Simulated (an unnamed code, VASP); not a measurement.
# One calculation of Ge, two programs

```
Ge
1.0
     4.02269    0.00000    0.00000
    -2.01134    3.48375    0.00000
     0.00000    0.00000   18.86852
Ge
4
Direct
  0.33333 0.66667 0.27476
  0.66667 0.33333 0.23849
  0.00000 0.22222 0.53626
  0.33333 0.88889 0.50000
```

Alike in both runs: task single point; functional PBE; dispersion D3(BJ); k mesh 9 × 9 × 1; occupations gaussian, width 0.1 eV; no spin polarisation.

```csv
,VASP,unnamed code
version,VASP 6.6.1,unnamed code
potentials or method,"VASP PAW PBE potentials, release 64 (Ge_d)","scalar-relativistic, plane waves, PAW"
plane-wave cutoff (eV),520,420
valence electrons in the cell,56,56
```

```csv
,VASP,unnamed code,unnamed code less VASP
gap on the k mesh at the Fermi level (eV),0.12,0.12,0.000
least direct gap on the mesh (eV),0.12,0.12,0.000
rms of the force components (eV/Å),0.059,0.059,+0.0002
```

Atom by atom the forces differ by 0.001 eV/Å (rms over components).

Run times:

|  | VASP | unnamed code |
| --- | --- | --- |
| wall time | not given | 14 s |
| run on | 1 core | 1 thread |
| processor | virtual AMD Turin | Intel Xeon 6975P-C (Granite Rapids) |
| launch command | `mpirun -np 1 vasp_std > vasp.out` | `dft run input.yaml --threads 1 --pin off --max-ram 3072MiB --backend cpu --events-out ev --progress --plain --runs-dir out` |

Each time is that of a single run on a shared host, so it is rough. A run may also have computed things that aren't shown. The unnamed code was a development build.
